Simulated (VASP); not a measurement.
# MgCdTeS (P3m1) in VASP: single point with PBE

Aim: the single point of MgCdTeS with PBE.

Program: VASP 6.6.1. These are calculated values, not measurements. Logs are shortened: lines on timing, memory, paths and dates and some standing lists are left out, and cuts for length are marked.

## (1) The cell of the first run

Symmetry: P3m1, No. 156, trigonal system. Conventional cell: a = 4.207 Å, b = 4.207 Å, c = 7.008 Å, α = 90.00°, β = 90.00°, γ = 120.00°. Within 3.4 Å of Mg (site symmetry 3m) lie 3 S at 2.57 Å and 3 Te at 3.27 Å. Within 3.3 Å of Cd (site symmetry 3m) lie 1 S at 2.50 Å and 3 Te at 2.84 Å. Te (site symmetry 3m) has 3 Cd at 2.84 Å and 3 Mg at 3.27 Å within 3.7 Å. Within 3.3 Å of S (site symmetry 3m) lie 1 Cd at 2.50 Å and 3 Mg at 2.57 Å.

## (2) Single point, PBE

File POSCAR:

```
MgCdTeS
1.0
    4.2073703255      0.0000000000      0.0000000000
   -2.1036851628      3.6436895850      0.0000000000
    0.0000000000      0.0000000000      7.0077020203
Mg Cd Te S
1 1 1 1
Direct
    0.3333333333      0.6666666667      0.9613020982
    0.0000000000      0.0000000000      0.4380824162
    0.6666666667      0.3333333333      0.6491489587
    0.0000000000      0.0000000000      0.0806645169
```

File INCAR.step1:

```
ALGO = Normal ; EDIFF = 1E-6
ENCUT = 520 ; GGA = PE
GGA_COMPAT = F ; ISIF = 2
ISMEAR = 0 ; LASPH = T
LCHARG = T ; LORBIT = 11
LREAL = F ; LWAVE = F
NBANDS = 21 ; NEDOS = 2001
NELM = 120 ; PREC = Accurate
SIGMA = 0.02
```

File KPOINTS.step1:

```
k-points
0
Gamma
  6 6 4
```

File INCAR.step2:

```
ALGO = Normal ; EDIFF = 1E-6
ENCUT = 520 ; GGA = PE
GGA_COMPAT = F ; ICHARG = 11
ISIF = 2 ; ISMEAR = -5
LASPH = T ; LCHARG = F
LORBIT = 11 ; LREAL = F
LWAVE = F ; NEDOS = 2001
NELM = 120 ; PREC = Accurate
SIGMA = 0.02
```

File KPOINTS.step2:

```
k-points
0
Gamma
  9 9 6
```

Potentials or basis: VASP PAW PBE potentials, release 64 (Mg, Cd, Te, S).

On the command line:

```console
> cat potpaw_PBE.64/Mg/POTCAR potpaw_PBE.64/Cd/POTCAR potpaw_PBE.64/Te/POTCAR potpaw_PBE.64/S/POTCAR > POTCAR
> cp INCAR.step1 INCAR
> cp KPOINTS.step1 KPOINTS
> mpirun -np 1 vasp_std > vasp.out
> cp INCAR.step2 INCAR
> cp KPOINTS.step2 KPOINTS
> mpirun -np 1 vasp_std > vasp.out
```

OUTCAR:

```text
EDIFF = 1E-6
   ENCUT = 520
   GGA = PE
   ICHARG = 11
   ISIF = 2
   ISMEAR = -5
   LASPH = T
   LORBIT = 11
   LREAL = F
   NELM = 120
   PREC = Accurate

 ion  position               nearest neighbor table
   1  0.333  0.667  0.961-   4 2.57   4 2.57   4 2.57   3 3.27   3 3.27   3 3.27
   2  0.000  0.000  0.438-   4 2.50   3 2.84   3 2.84   3 2.84
   3  0.667  0.333  0.649-   2 2.84   2 2.84   2 2.84   1 3.27   1 3.27   1 3.27
   4  0.000  0.000  0.081-   2 2.50   1 2.57   1 2.57   1 2.57

  LATTYP: Found a hexagonal cell.
 ALAT       =     4.2073703255
 C/A-ratio  =     1.6655776597

  Lattice vectors:

 A1 = (   4.2073703255,   0.0000000000,   0.0000000000)
 A2 = (  -2.1036851628,   3.6436895850,   0.0000000000)
 A3 = (   0.0000000000,   0.0000000000,   7.0077020203)

Analysis of symmetry for initial positions (statically):
=====================================================================
 Subroutine PRICEL returns:
 Original cell was already a primitive cell.

 Routine SETGRP: Setting up the symmetry group for a
 hexagonal supercell.

 Subroutine GETGRP returns: Found  6 space group operations
 (whereof  6 operations were pure point group operations)
 out of a pool of 24 trial point group operations.

The static configuration has the point symmetry C_3v.

Analysis of symmetry for dynamics (positions and initial velocities):
=====================================================================
 Subroutine PRICEL returns:
 Original cell was already a primitive cell.

 Routine SETGRP: Setting up the symmetry group for a
 hexagonal supercell.

 Subroutine GETGRP returns: Found  6 space group operations
 (whereof  6 operations were pure point group operations)
 out of a pool of 24 trial point group operations.

The dynamic configuration has the point symmetry C_3v.

 Subroutine INISYM returns: Found  6 space group operations
 (whereof  6 operations are pure point group operations),
 and found     1 'primitive' translations

----------------------------------------------------------------------------------------

                                     Primitive cell

  volume of cell :     107.4305

  direct lattice vectors                    reciprocal lattice vectors
     4.207370326  0.000000000  0.000000000     0.237678151  0.137223545  0.000000000
    -2.103685163  3.643689585  0.000000000     0.000000000  0.274447089  0.000000000
     0.000000000  0.000000000  7.007702020     0.000000000  0.000000000  0.142700132

  length of vectors
     4.207370326  4.207370326  7.007702020     0.274447089  0.274447089  0.142700132

  position of ions in fractional coordinates (direct lattice)
     0.333333333  0.666666667  0.961302098
     0.000000000  0.000000000  0.438082416
     0.666666667  0.333333333  0.649148959
     0.000000000  0.000000000  0.080664517

  ion indices of the primitive-cell ions
   primitive index   ion index
                 1           1
                 2           2
                 3           3
                 4           4

----------------------------------------------------------------------------------------

 KPOINTS: k-points

Automatic generation of k-mesh.
 Grid dimensions read from file:
 generate k-points for:    9    9    6

 Generating k-lattice:

  Cartesian coordinates                     Fractional coordinates (reciprocal lattice)
     0.026408683  0.015247061  0.000000000     0.111111111 -0.000000000  0.000000000
     0.000000000  0.030494121  0.000000000     0.000000000  0.111111111  0.000000000
     0.000000000  0.000000000  0.023783355     0.000000000  0.000000000  0.166666667

  Length of vectors
     0.030494121  0.030494121  0.023783355

  Shift w.r.t. Gamma in fractional coordinates (k-lattice)
     0.000000000  0.000000000  0.000000000

 TETIRR: Found    674 inequivalent tetrahedra from     2916

 Subroutine IBZKPT returns following result:
 ===========================================

 Found     62 irreducible k-points:

 Following reciprocal coordinates:
            Coordinates               Weight
  0.000000  0.000000  0.000000      1.000000
  0.111111  0.000000  0.000000      6.000000
  0.222222  0.000000  0.000000      6.000000
  0.333333  0.000000  0.000000      6.000000
  0.444444  0.000000  0.000000      6.000000
  0.111111  0.111111  0.000000      6.000000
[... 16 lines left out ...]
  0.222222  0.111111  0.166667     12.000000
 -0.111111  0.333333  0.166667     12.000000
 [... further k-points ...]
   k-points           NKPTS =     62   k-points in BZ     NKDIM =     62   number of bands    NBANDS=     17
   number of dos      NEDOS =   2001   number of ions     NIONS =      4
   total plane-waves  NPLWV =  55296
   dimension x,y,z NGX =    32 NGY =   32 NGZ =   54
   dimension x,y,z NGXF=    64 NGYF=   64 NGZF=  108
   ions per type =               1   1   1   1
   NGX,Y,Z   is equivalent  to a cutoff of  12.64, 12.64, 12.81 a.u.
   NGXF,Y,Z  is equivalent  to a cutoff of  25.29, 25.29, 25.62 a.u.
 SYSTEM =  unknown system
   PREC   = accura    normal or accurate (medium, high low for compatibility)
   ISTART =      0    job   : 0-new  1-cont  2-samecut
   ICHARG =     11    charge: 1-file 2-atom 10-const
   ISPIN  =      1    spin polarized calculation?
   LNONCOLLINEAR =      F non collinear calculations
   LSORBIT =      F    spin-orbit coupling
   LASPH  =      T    aspherical Exc in radial PAW
   ENCUT  =  520.0 eV  38.22 Ry    6.18 a.u.   7.82  7.82 13.03*2*pi/ulx,y,z
   NELM   =    120;   NELMIN=  2; NELMDL=  0     # of ELM steps
   EDIFF  = 0.1E-05   stopping-criterion for ELM
   LREAL  =      F    real-space projection
   EDIFFG = 0.1E-04   stopping-criterion for IOM
   NSW    =      0    number of steps for IOM
   IBRION =     -1    ionic relax: 0-MD 1-quasi-New 2-CG
   NFREE  =      0    steps in history (QN), initial steepest desc. (CG)
   ISIF   =      2    stress and relaxation
   ISYM   =      2    0-nonsym 1-usesym 2-fastsym
   POTIM  = 0.5000    time-step for ionic-motion
   TEBEG  =    0.0;   TEEND  =   0.0 temperature during run
   PSTRESS=    0.0 pullay stress
   NELECT =      26.0000    total number of electrons
   NUPDOWN=      -1.0000    fix difference up-down
   EMIN   =  10.00;   EMAX   =-10.00  energy-range for DOS
   EFERMI =   0.00;   METHOD = LEGACY
   ISMEAR =    -5;   SIGMA  =   0.02  broadening in eV -4-tet -1-fermi 0-gaus
   EFERMI_NEDOS =   21; number of points for ismear=-14 and -15
   IALGO  =     38    algorithm
   IMIX   =      4    mixing-type and parameters
     AMIX     =   0.40;   BMIX     =  1.00
     AMIX_MAG =   1.60;   BMIX_MAG =  1.00
  volume/ion in A,a.u.               =      26.86       181.24
  Fermi-wavevector in a.u.,A,eV,Ry     =   1.020211  1.927919 14.161361  1.040831
  Thomas-Fermi vector in A             =   2.153768
   LORBIT       =     11    0 simple, 1 ext, 2 COOP (PROOUT), +10 PAW based schemes
   GGA     = PE    functional components
   LHFCALC =     F    Hartree Fock is set to
   AEXX    =    0.0000 exact exchange contribution
   IVDW    =     0    specifies the selected vdW correction
   LEPSILON=     F    determine dielectric tensor
   LRPA    =     F    only Hartree local field effects (RPA)
 non-spin polarized calculation
 Fermi weights with tetrahedron method with Bloechl corrections
  energy-cutoff  :      520.00
  volume of cell :      107.43
 maximum number of plane-waves:      2916

 number of electron      25.9999993 magnetization

 Free energy of the ion-electron system (eV)
  ---------------------------------------------------
  ext. energy  EPLUGINS =         0.00000000
  ---------------------------------------------------
  free energy    TOTEN  =       -12.59261601 eV

  energy without entropy =      -12.59261601  energy(sigma->0) =      -12.59261601

 E-fermi :   3.1927     XC(G=0):  -8.8819

 val. band max:        3.1832443177   @ k =   0.0000   0.0000   0.0000
 cond. band min:       4.0209347515   @ k =   0.0000   0.0000   0.0000
 fundamental gap:      0.8376904338
 Fermi energy:         3.1926610279

 k-point     1 :       0.0000    0.0000    0.0000
  band No.  band energies     occupation
      1      -9.5637      2.00000
      2      -7.9120      2.00000
      3      -5.2751      2.00000
      4      -5.2751      2.00000
      5      -5.1629      2.00000
      6      -5.1074      2.00000
[... 9 lines left out ...]
     16       8.2480      0.00000
     17       8.4133      0.00000

 k-point     2 :       0.1111    0.0000    0.0000
  band No.  band energies     occupation
      1      -9.5224      2.00000
      2      -7.8656      2.00000
      3      -5.2661      2.00000
      4      -5.2585      2.00000
      5      -5.1550      2.00000
      6      -5.1051      2.00000
[... 9 lines left out ...]
     16       7.6747      0.00000
     17       8.5668      0.00000

 k-point     3 :       0.2222    0.0000    0.0000
  band No.  band energies     occupation
      1      -9.4147      2.00000
      2      -7.7447      2.00000
      3      -5.2479      2.00000
      4      -5.2162      2.00000
      5      -5.1401      2.00000
      6      -5.0940      2.00000
[... 392 lines left out ...]
 k-point    23 :       0.2222    0.1111    0.1667
  band No.  band energies     occupation
      1      -9.3211      2.00000
      2      -7.6610      2.00000
      3      -5.2492      2.00000
      4      -5.1724      2.00000
      5      -5.1535      2.00000
      6      -5.0845      2.00000
[... 9 lines left out ...]
     16       7.2386      0.00000
     17       8.3091      0.00000

 k-point    24 :      -0.1111    0.3333    0.1667
  band No.  band energies     occupation
      1      -9.3208      2.00000
      2      -7.6620      2.00000
      3      -5.2503      2.00000
      4      -5.1962      2.00000
      5      -5.1309      2.00000
      6      -5.0861      2.00000
[... 9 lines left out ...]
     16       7.2832      0.00000
     17       8.0535      0.00000

 [... further k-points ...]

------------------------ aborting loop because EDIFF is reached ----------------------------------------

  FORCE on cell =-STRESS in cart. coord.  units (eV):
  Direction    XX          YY          ZZ          XY          YZ          ZX
  --------------------------------------------------------------------------------------
  -------------------------------------------------------------------------------------
  Total       -0.0432453     -0.0432453      0.0652574      0.0000000     -0.0000000     -0.0000000
  in kB       -0.6449429     -0.6449429      0.9732232      0.0000000     -0.0000000     -0.0000000
  external PRESSURE =      -0.1055542 kB  Pullay stress =       0.0000000 kB

 VOLUME and BASIS-vectors are now :
 -----------------------------------------------------------------------------
  energy-cutoff  :      520.00
  volume of cell :      107.43
      direct lattice vectors                 reciprocal lattice vectors
     4.207370326  0.000000000  0.000000000     0.237678151  0.137223545  0.000000000
    -2.103685163  3.643689585  0.000000000     0.000000000  0.274447089  0.000000000
     0.000000000  0.000000000  7.007702020     0.000000000  0.000000000  0.142700132

 POSITION                                       TOTAL-FORCE (eV/Angst)
 -----------------------------------------------------------------------------------
     -0.00000      2.42913      6.73652         0.000000     -0.000000      0.001403
      0.00000      0.00000      3.06995         0.000000     -0.000000      0.015607
      2.10369      1.21456      4.54904        -0.000000      0.000000      0.026685
      0.00000      0.00000      0.56527         0.000000     -0.000000     -0.043695
 -----------------------------------------------------------------------------------
    total drift:                               -0.000004      0.000002     -0.000829

  FREE ENERGIE OF THE ION-ELECTRON SYSTEM (eV)
  ---------------------------------------------------
  free  energy   TOTEN  =       -12.5926160100 eV

  energy  without entropy=      -12.5926160100  energy(sigma->0) =      -12.59261601

 total charge

# of ion       s       p       d       tot
------------------------------------------
    1        0.144   0.106   0.026   0.276
    2        0.460   0.303   9.541  10.305
    3        1.360   2.066   0.019   3.444
    4        1.321   2.418   0.000   3.739
--------------------------------------------------
tot          3.285   4.893   9.586  17.765
```

Wall time 3 min (1 thread of Intel Xeon 8259CL, shared host); peak memory 0.32 GiB.

What came out:

```
Valence electrons inside the program's atomic spheres : Mg 0.28; Cd 10.30; Te 3.44; S 3.74
```

Levels at points of the mesh, in eV from the valence-band top:
```tsv
k point	band 10	band 11	band 12	band 13	band 14	band 15	band 16	band 17
(0.00, 0.00, 0.00)	-2.07	-0.97	0.00	0.00	0.84	3.03	5.06	5.23
(0.00, 0.00, 0.50)	-2.02	-2.02	-0.06	-0.06	2.54	2.95	4.41	4.89
```

Caveat: spin-orbit coupling is left out, which moves the levels of the heavy elements.
